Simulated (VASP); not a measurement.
Here is a VASP 6.6.1 calculation.

The input INCAR:

```
PREC     = Accurate       # precision mode
ENCUT    = 600            # plane-wave cutoff, eV
EDIFF    = 1E-6           # SCF threshold, eV
ISMEAR   = -1             # smearing method
SIGMA    = 0.02           # smearing width, eV
LREAL    = F              # projectors in reciprocal space
LASPH    = T              # aspherical terms in the spheres
NELM     = 120            # most SCF steps
ALGO     = Normal         # electronic algorithm
ISIF     = 2              # what is computed and relaxed
LWAVE    = F              # write WAVECAR
LCHARG   = T              # write CHGCAR
GGA      = PS             # functional
LELF     = T              # ELF
LVHAR    = T            
NBANDS   = 19             # bands
GGA_COMPAT= F
```

Contents of KPOINTS:

```
regular mesh
0
Gamma
  8 8 8
```

File POSCAR:

```
CaF2
1.0
    0.0000000000      2.7671916217      2.7671916217
    2.7671916217      0.0000000000      2.7671916217
    2.7671916217      2.7671916217      0.0000000000
Ca F
1 2
Direct
    0.0000000000      0.0000000000      0.0000000000
    0.2500000000      0.2500000000      0.2500000000
    0.7500000000      0.7500000000      0.7500000000
```

Potentials or basis: VASP PAW PBE potentials, release 64 (Ca_sv, F).

Command:

```bash
$ cat potpaw_PBE.64/Ca_sv/POTCAR potpaw_PBE.64/F/POTCAR > POTCAR
$ mpirun -np 1 vasp_std > vasp.out
```

**Question.** Estimate the pressure.

**Answer.** -4.5 GPa.

**Question.** Predict the band gap on the k mesh.

**Answer.** 6.87 eV, indirect (least direct gap 7.12 eV).

Caveat: the PAW data sets were made with another functional, which shifts forces and pressure a little. A k mesh can miss the band edges.

The PBEsol single point behind this (3 atoms in its input) took 11 s of wall time on one MPI rank of Intel Xeon 6975P-C (Granite Rapids). The host was shared with other jobs, which can slow a run.
